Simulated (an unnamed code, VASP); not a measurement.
## Two plane-wave programs on TePb

```
CELL_PARAMETERS angstrom
3.98821 0.00000 0.00000
0.00000 3.98821 0.00000
0.00000 0.00000 3.98821
ATOMIC_POSITIONS crystal
Pb 0.00000 0.00000 0.00000
Te 0.50000 0.50000 0.50000
```

Alike in both runs: task relaxation of cell and atoms; functional r2SCAN; k mesh 10 × 10 × 10; occupations gaussian, width 0.1 eV; no spin polarisation.

```csv
,VASP,unnamed code
version,VASP 6.6.1,unnamed code
potentials or method,"VASP PAW PBE potentials, release 64 (Pb_d, Te), cutoff 600 eV","scalar-relativistic, plane waves, PAW"
valence electrons in the cell,20,30
```

|  | VASP | unnamed code | unnamed code less VASP |
| --- | --- | --- | --- |
| gap on the k mesh at the Fermi level, each at its own relaxed structure (eV) | none | none | - |
| relaxed volume (Å³/atom) | 31.72 | 31.72 | 0.000 |
| relaxed cell length with the largest relative difference (Å) | 3.988 | 3.988 | 0.0000 |

VASP's potentials were made for PBE, not for r2SCAN. A gap of «none» marks a metal or a gap that the smearing closes. VASP's potentials hold 20 valence electrons a cell and the unnamed code's 30, so a difference there can come from the potentials and not from the codes.

Spin-orbit coupling is off throughout. Noted on VASP's run: the relaxation stopped at its first step, so nothing moved.

Time and hardware:

- unnamed code: 9.8 s of wall time on 1 thread of a virtual AMD Turin (Zen 5), started by `dft run input.yaml --threads 1 --pin off --max-ram 2560MiB --backend cpu --events-out ev --progress --plain --runs-dir out`.

Each time is that of a single run on a host shared with other jobs, which can slow it. The unnamed code's time covers its whole relaxation, of 2 steps. The unnamed code was a development build.
